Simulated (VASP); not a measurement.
# LiMgBN2 (I-4m2) in VASP: a series of runs

Runs on LiMgBN2. Level: PBE. Tasks: single point.

All numbers are computed with VASP 6.6.1; they aren't measurements. Logs are shortened: lines on timing, memory, paths and dates and some standing lists are left out, and cuts for length are marked.

## Step 1: The cell of the first run

The structure is tetragonal, space group I-4m2 (No. 119). Conventional cell: a = 3.819 Å, b = 3.819 Å, c = 8.887 Å, α = 90.00°, β = 90.00°, γ = 90.00°. Within 2.8 Å of Li (site symmetry -4m2) lie 4 N at 2.10 Å and 4 Mg at 2.70 Å. Within 2.8 Å of Mg (site symmetry -4m2) lie 4 N at 2.10 Å and 4 Li at 2.70 Å. Within 1.8 Å of B (site symmetry -4m2) lie 2 N at 1.34 Å. Within 1.8 Å of N (site symmetry 2mm) lie 1 B at 1.34 Å.

## Step 2: Single point, PBE

INCAR reads:

```
PREC = Accurate
ENCUT = 750
EDIFF = 1E-6
ISMEAR = 0
SIGMA = 0.01
LREAL = False
LASPH = True
NELM = 120
ALGO = Normal
ISIF = 2
LWAVE = False
LCHARG = False
GGA = PE
NBANDS = 17
GGA_COMPAT = False
```

KPOINTS reads:

```
Automatic mesh
0
Gamma
  8 8 8
```

POSCAR reads:

```
LiMgBN2
1.0
   -1.9096560000      1.9096560000      4.4435220000
    1.9096560000     -1.9096560000      4.4435220000
    1.9096560000      1.9096560000     -4.4435220000
Li Mg B N
1 1 1 2
Direct
    0.2500000000      0.7500000000      0.5000000000
    0.7500000000      0.2500000000      0.5000000000
    0.5000000000      0.5000000000      0.0000000000
    0.6512630000      0.6512630000      0.0000000000
    0.3487370000      0.3487370000      0.0000000000
```

Potentials or basis: VASP PAW PBE potentials, release 64 (Li_sv, Mg, B, N).

Started as:

```console
$ cat potpaw_PBE.64/Li_sv/POTCAR potpaw_PBE.64/Mg/POTCAR potpaw_PBE.64/B/POTCAR potpaw_PBE.64/N/POTCAR > POTCAR
$ mpirun -np 1 vasp_std > vasp.out
```

OUTCAR:

```text
PREC = Accurate
   ENCUT = 750
   EDIFF = 1E-6
   ISMEAR = 0
   LREAL = False
   LASPH = True
   NELM = 120
   ISIF = 2
   GGA = PE

 ion  position               nearest neighbor table
   1  0.250  0.750  0.500-   5 2.10   4 2.10   5 2.10   4 2.10   2 2.70   2 2.70   2 2.70   2 2.70

   2  0.750  0.250  0.500-   5 2.10   4 2.10   5 2.10   4 2.10   1 2.70   1 2.70   1 2.70   1 2.70

   3  0.500  0.500  0.000-   4 1.34   5 1.34
   4  0.651  0.651  0.000-   3 1.34   2 2.10   1 2.10   1 2.10   2 2.10
   5  0.349  0.349  0.000-   3 1.34   1 2.10   2 2.10   2 2.10   1 2.10

  LATTYP: Found a body centered tetragonal cell.
 ALAT       =     3.8193120000
 C/A-ratio  =     2.3268703892

  Lattice vectors:

 A1 = (  -1.9096560000,   1.9096560000,   4.4435220000)
 A2 = (   1.9096560000,  -1.9096560000,   4.4435220000)
 A3 = (   1.9096560000,   1.9096560000,  -4.4435220000)

Analysis of symmetry for initial positions (statically):
=====================================================================
 Subroutine PRICEL returns:
 Original cell was already a primitive cell.

 Routine SETGRP: Setting up the symmetry group for a
 body centered tetragonal supercell.

 Subroutine GETGRP returns: Found  8 space group operations
 (whereof  8 operations were pure point group operations)
 out of a pool of 16 trial point group operations.

The static configuration has the point symmetry D_2d.

Analysis of symmetry for dynamics (positions and initial velocities):
=====================================================================
 Subroutine PRICEL returns:
 Original cell was already a primitive cell.

 Routine SETGRP: Setting up the symmetry group for a
 body centered tetragonal supercell.

 Subroutine GETGRP returns: Found  8 space group operations
 (whereof  8 operations were pure point group operations)
 out of a pool of 16 trial point group operations.

The dynamic configuration has the point symmetry D_2d.

 Subroutine INISYM returns: Found  8 space group operations
 (whereof  8 operations are pure point group operations),
 and found     1 'primitive' translations

----------------------------------------------------------------------------------------

                                     Primitive cell

  volume of cell :      64.8183

  direct lattice vectors                    reciprocal lattice vectors
    -1.909656000  1.909656000  4.443522000     0.000000000  0.261827261  0.112523354
     1.909656000 -1.909656000  4.443522000     0.261827261  0.000000000  0.112523354
     1.909656000  1.909656000 -4.443522000     0.261827261  0.261827261  0.000000000

  length of vectors
     5.199851906  5.199851906  5.199851906     0.284982490  0.284982490  0.370279664

  position of ions in fractional coordinates (direct lattice)
     0.250000000  0.750000000  0.500000000
     0.750000000  0.250000000  0.500000000
     0.500000000  0.500000000  0.000000000
     0.651263000  0.651263000  0.000000000
     0.348737000  0.348737000  0.000000000

  ion indices of the primitive-cell ions
   primitive index   ion index
                 1           1
                 2           2
                 3           3
                 4           4
                 5           5

----------------------------------------------------------------------------------------

 KPOINTS: Automatic mesh

Automatic generation of k-mesh.
 Grid dimensions read from file:
 generate k-points for:    8    8    8

 Generating k-lattice:

  Cartesian coordinates                     Fractional coordinates (reciprocal lattice)
     0.000000000  0.032728408  0.014065419     0.125000000  0.000000000  0.000000000
     0.032728408  0.000000000  0.014065419     0.000000000  0.125000000  0.000000000
     0.032728408  0.032728408  0.000000000     0.000000000  0.000000000  0.125000000

  Length of vectors
     0.035622811  0.035622811  0.046284958

  Shift w.r.t. Gamma in fractional coordinates (k-lattice)
     0.000000000  0.000000000  0.000000000

 Subroutine IBZKPT returns following result:
 ===========================================

 Found     59 irreducible k-points:

 Following reciprocal coordinates:
            Coordinates               Weight
  0.000000  0.000000  0.000000      1.000000
  0.125000  0.000000  0.000000      8.000000
  0.250000  0.000000  0.000000      8.000000
  0.375000  0.000000  0.000000      8.000000
  0.500000  0.000000  0.000000      4.000000
  0.125000  0.125000  0.000000      8.000000
[... 16 lines left out ...]
  0.250000  0.125000  0.125000     16.000000
  0.375000  0.125000  0.125000      8.000000
 [... further k-points ...]
   k-points           NKPTS =     59   k-points in BZ     NKDIM =     59   number of bands    NBANDS=     17
   number of dos      NEDOS =    301   number of ions     NIONS =      5
   total plane-waves  NPLWV = 110592
   dimension x,y,z NGX =    48 NGY =   48 NGZ =   48
   dimension x,y,z NGXF=    96 NGYF=   96 NGZF=   96
   ions per type =               1   1   1   2
   NGX,Y,Z   is equivalent  to a cutoff of  15.35, 15.35, 15.35 a.u.
   NGXF,Y,Z  is equivalent  to a cutoff of  30.69, 30.69, 30.69 a.u.
 SYSTEM =  unknown system
   PREC   = accura    normal or accurate (medium, high low for compatibility)
   ISTART =      0    job   : 0-new  1-cont  2-samecut
   ICHARG =      2    charge: 1-file 2-atom 10-const
   ISPIN  =      1    spin polarized calculation?
   LNONCOLLINEAR =      F non collinear calculations
   LSORBIT =      F    spin-orbit coupling
   LASPH  =      T    aspherical Exc in radial PAW
   ENCUT  =  750.0 eV  55.12 Ry    7.42 a.u.  11.61 11.61 11.61*2*pi/ulx,y,z
   NELM   =    120;   NELMIN=  2; NELMDL= -5     # of ELM steps
   EDIFF  = 0.1E-05   stopping-criterion for ELM
   LREAL  =      F    real-space projection
   EDIFFG = 0.1E-04   stopping-criterion for IOM
   NSW    =      0    number of steps for IOM
   IBRION =     -1    ionic relax: 0-MD 1-quasi-New 2-CG
   NFREE  =      0    steps in history (QN), initial steepest desc. (CG)
   ISIF   =      2    stress and relaxation
   ISYM   =      2    0-nonsym 1-usesym 2-fastsym
   POTIM  = 0.5000    time-step for ionic-motion
   TEBEG  =    0.0;   TEEND  =   0.0 temperature during run
   PSTRESS=    0.0 pullay stress
   NELECT =      18.0000    total number of electrons
   NUPDOWN=      -1.0000    fix difference up-down
   EMIN   =  10.00;   EMAX   =-10.00  energy-range for DOS
   EFERMI =   0.00;   METHOD = LEGACY
   ISMEAR =     0;   SIGMA  =   0.01  broadening in eV -4-tet -1-fermi 0-gaus
   EFERMI_NEDOS =   21; number of points for ismear=-14 and -15
   IALGO  =     38    algorithm
   IMIX   =      4    mixing-type and parameters
     AMIX     =   0.40;   BMIX     =  1.00
     AMIX_MAG =   1.60;   BMIX_MAG =  1.00
  volume/ion in A,a.u.               =      12.96        87.48
  Fermi-wavevector in a.u.,A,eV,Ry     =   1.068070  2.018360 15.521172  1.140774
  Thomas-Fermi vector in A             =   2.203707
   LORBIT       =      0    0 simple, 1 ext, 2 COOP (PROOUT), +10 PAW based schemes
   GGA     = PE    functional components
   LHFCALC =     F    Hartree Fock is set to
   AEXX    =    0.0000 exact exchange contribution
   IVDW    =     0    specifies the selected vdW correction
   LEPSILON=     F    determine dielectric tensor
   LRPA    =     F    only Hartree local field effects (RPA)
 non-spin polarized calculation
 Gauss-broadening in eV      SIGMA  =   0.01
  energy-cutoff  :      750.00
  volume of cell :       64.82
 maximum number of plane-waves:      3048
 NGX is ok and might be reduce to    48

 number of electron      18.0000002 magnetization

 Free energy of the ion-electron system (eV)
  ---------------------------------------------------
  ext. energy  EPLUGINS =         0.00000000
  ---------------------------------------------------
  free energy    TOTEN  =       -31.56338901 eV

  energy without entropy =      -31.56338901  energy(sigma->0) =      -31.56338901

 E-fermi :   0.9516     XC(G=0):  -8.5238

 val. band max:        0.9118822571   @ k =   0.5000   0.5000   0.5000
 cond. band min:       3.5117882650   @ k =   0.0000   0.0000   0.0000
 fundamental gap:      2.5999060079
 Fermi energy:         0.9516083278

 k-point     1 :       0.0000    0.0000    0.0000
  band No.  band energies     occupation
      1     -42.6499      2.00000
      2     -13.4398      2.00000
      3     -12.4147      2.00000
      4      -3.8477      2.00000
      5      -1.5855      2.00000
      6      -1.2056      2.00000
[... 9 lines left out ...]
     16      13.1133      0.00000
     17      13.1134      0.00000

 k-point     2 :       0.1250    0.0000    0.0000
  band No.  band energies     occupation
      1     -42.6498      2.00000
      2     -13.4006      2.00000
      3     -12.4330      2.00000
      4      -3.8106      2.00000
      5      -1.8359      2.00000
      6      -1.4039      2.00000
[... 9 lines left out ...]
     16      12.8554      0.00000
     17      12.9629      0.00000

 k-point     3 :       0.2500    0.0000    0.0000
  band No.  band energies     occupation
      1     -42.6494      2.00000
      2     -13.2979      2.00000
      3     -12.4834      2.00000
      4      -3.7288      2.00000
      5      -2.4533      2.00000
      6      -1.5844      2.00000
[... 9 lines left out ...]
     16      11.9564      0.00000
     17      12.6383      0.00000

 k-point     4 :       0.3750    0.0000    0.0000
  band No.  band energies     occupation
      1     -42.6491      2.00000
      2     -13.1779      2.00000
      3     -12.5490      2.00000
      4      -3.6620      2.00000
      5      -2.9729      2.00000
      6      -1.6671      2.00000
[... 9 lines left out ...]
     16      11.2045      0.00000
     17      13.1966      0.00000

 k-point     5 :       0.5000    0.0000    0.0000
  band No.  band energies     occupation
      1     -42.6490      2.00000
      2     -13.1193      2.00000
      3     -12.5844      2.00000
      4      -3.6410      2.00000
      5      -3.1653      2.00000
      6      -1.6837      2.00000
[... 9 lines left out ...]
     16      10.9209      0.00000
     17      13.2414      0.00000

 k-point     6 :       0.1250    0.1250    0.0000
  band No.  band energies     occupation
      1     -42.6496      2.00000
      2     -13.3476      2.00000
      3     -12.4680      2.00000
      4      -3.7395      2.00000
      5      -2.1182      2.00000
      6      -1.5686      2.00000
[... 9 lines left out ...]
     16      12.0295      0.00000
     17      12.9563      0.00000
[... 281 lines left out ...]
 k-point    21 :       0.5000    0.5000    0.0000
  band No.  band energies     occupation
      1     -42.6482      2.00000
      2     -13.0065      2.00000
      3     -12.5219      2.00000
      4      -3.1913      2.00000
      5      -3.0502      2.00000
      6      -2.3604      2.00000
[... 9 lines left out ...]
     16      12.4946      0.00000
     17      12.8825      0.00000

 k-point    22 :       0.1250    0.1250    0.1250
  band No.  band energies     occupation
      1     -42.6490      2.00000
      2     -13.2059      2.00000
      3     -12.4924      2.00000
      4      -3.6242      2.00000
      5      -2.5342      2.00000
      6      -1.9150      2.00000
[... 9 lines left out ...]
     16      11.5333      0.00000
     17      12.5829      0.00000

 k-point    23 :       0.2500    0.1250    0.1250
  band No.  band energies     occupation
      1     -42.6487      2.00000
      2     -13.1084      2.00000
      3     -12.5330      2.00000
      4      -3.4952      2.00000
      5      -2.8854      2.00000
      6      -2.0797      2.00000
[... 9 lines left out ...]
     16      11.5064      0.00000
     17      13.0206      0.00000

 k-point    24 :       0.3750    0.1250    0.1250
  band No.  band energies     occupation
      1     -42.6486      2.00000
      2     -13.0629      2.00000
      3     -12.5543      2.00000
      4      -3.4293      2.00000
      5      -3.0576      2.00000
      6      -2.1065      2.00000
[... 9 lines left out ...]
     16      11.5437      0.00000
     17      13.2793      0.00000

 [... further k-points ...]

------------------------ aborting loop because EDIFF is reached ----------------------------------------

  FORCE on cell =-STRESS in cart. coord.  units (eV):
  Direction    XX          YY          ZZ          XY          YZ          ZX
  --------------------------------------------------------------------------------------
  -------------------------------------------------------------------------------------
  Total       -0.3026188     -0.3026188     -0.0374847      0.0000000      0.0000000      0.0000000
  in kB       -7.4801256     -7.4801256     -0.9265451      0.0000000      0.0000000      0.0000000
  external PRESSURE =      -5.2955987 kB  Pullay stress =       0.0000000 kB

 VOLUME and BASIS-vectors are now :
 -----------------------------------------------------------------------------
  energy-cutoff  :      750.00
  volume of cell :       64.82
      direct lattice vectors                 reciprocal lattice vectors
    -1.909656000  1.909656000  4.443522000     0.000000000  0.261827261  0.112523354
     1.909656000 -1.909656000  4.443522000     0.261827261  0.000000000  0.112523354
     1.909656000  1.909656000 -4.443522000     0.261827261  0.261827261  0.000000000

 POSITION                                       TOTAL-FORCE (eV/Angst)
 -----------------------------------------------------------------------------------
      1.90966      0.00000      2.22176        -0.000000      0.000000     -0.000000
      0.00000      1.90966      2.22176        -0.000000      0.000000     -0.000000
      0.00000      0.00000      4.44352        -0.000000      0.000000     -0.000000
      0.00000      0.00000      5.78780         0.000000     -0.000000      0.065824
      0.00000      0.00000      3.09924         0.000000     -0.000000     -0.065824
 -----------------------------------------------------------------------------------
    total drift:                                0.000000     -0.000000      0.000000

  FREE ENERGIE OF THE ION-ELECTRON SYSTEM (eV)
  ---------------------------------------------------
  free  energy   TOTEN  =       -31.5633890114 eV

  energy  without entropy=      -31.5633890114  energy(sigma->0) =      -31.56338901
```

Wall time 3.6 min (1 thread of Intel Xeon 8481C, shared host); peak memory 0.4 GiB.

Results:

```yaml
Free_energy: -31.5634 eV
Pressure: -0.5 GPa
Largest_force: 0.066 eV/Å
Band_gap_on_the_k_mesh: 2.60 eV (least direct gap 3.54 eV)
```

Forces in eV/Å, atoms in the order of the input:
```
Li   0.000  0.000  0.000
Mg   0.000  0.000  0.000
B    0.000  0.000  0.000
N    0.000  0.000  0.066
N    0.000  0.000 -0.066
```

Stress tensor (GPa, compression positive):
```
-0.75  0.00  0.00
 0.00 -0.75  0.00
 0.00  0.00 -0.09
```

A k mesh can miss the band edges.

[end of part 1 of 2]
